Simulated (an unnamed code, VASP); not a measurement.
TaBe in VASP and in the unnamed code

```
Ta Be
1.0
     2.92059    0.00000    0.00000
     0.00000    2.92059    0.00000
     0.00000    0.00000    2.92059
Ta Be
1 1
Direct
  0.00000 0.00000 0.00000
  0.50000 0.50000 0.50000
```

Alike in both runs: task single point; functional PBE; k mesh 6 × 6 × 6; occupations gaussian, width 0.1 eV; no spin polarisation.

|  | VASP | unnamed code |
| --- | --- | --- |
| version | VASP 6.6.1 | unnamed code |
| potentials or method | VASP PAW PBE potentials, release 64 (Ta_pv, Be) | scalar-relativistic, plane waves, PAW |
| plane-wave cutoff (eV) | 520 | 420 |
| valence electrons in the cell | 13 | 15 |

The unnamed code gave:

| Item | Value |
| --- | --- |
| gap on the k mesh at the Fermi level (eV) | none |
| pressure (GPa) | 15.4 |

Q: What did VASP give for the same quantities?

A: gap on the k mesh at the Fermi level (eV): none; pressure (GPa): 15.7.

A gap of «none» marks a metal or a gap that the smearing closes. VASP's potentials hold 13 valence electrons a cell and the unnamed code's 15, so a difference there can come from the potentials and not from the codes.

Spin-orbit coupling is off throughout.

How long it took:

- unnamed code: 0.57 s of wall time on 1 thread of an Arm Neoverse V2, started by `dft run input.yaml --threads 1 --pin off --max-ram 2560MiB --backend cpu --events-out ev --progress --plain --runs-dir out`.

Each run was timed once on a host shared with other jobs, which can slow it. A run may also have computed things that aren't shown. The unnamed code was a development build.
